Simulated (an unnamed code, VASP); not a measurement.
**InP: VASP beside the unnamed code**

```
CELL_PARAMETERS angstrom
0.00000 2.86496 2.90927
2.86496 0.00000 2.90927
2.86496 2.86496 0.00000
ATOMIC_POSITIONS crystal
In 0.00000 0.00000 0.00000
P 0.75000 0.75000 0.75000
```

Change from the starting cell: strain -0.030 along x and y, -0.015 along z, atoms carried along.

Alike in both runs: task single point; functional r2SCAN; k mesh 8 × 8 × 8; occupations gaussian, width 0.05 eV; no spin polarisation.

```csv
,VASP,unnamed code
version,VASP 6.6.1,unnamed code
potentials or method,"VASP PAW PBE potentials, release 64 (In_d, P)","scalar-relativistic, plane waves, PAW"
plane-wave cutoff (eV),520,500
valence electrons in the cell,18,18
```

```csv
,VASP,unnamed code,unnamed code less VASP
gap on the k mesh at the Fermi level (eV),1.45,1.44,-0.007
least direct gap on the mesh (eV),1.45,1.44,-0.007
pressure (GPa),6.0,6.1,+0.13
"traceless stress, the component that is largest in VASP (GPa)",-0.44,-0.44,+0.006
```

VASP's potentials were made for PBE, not for r2SCAN. With one functional, cell and mesh, what is left measures potentials, basis and numerics.

Time and hardware:

- unnamed code: 12 s of wall time on 2 threads of an Intel Xeon at 2.5 GHz (Skylake/Cascade Lake), started by `dft run input.yaml --threads 2 --pin off --max-ram 5120MiB --backend cpu --events-out ev --progress --plain --runs-dir out`.

Each time is that of a single run on a shared host, so it is rough. A run may also have computed things that aren't shown. The unnamed code was a development build.
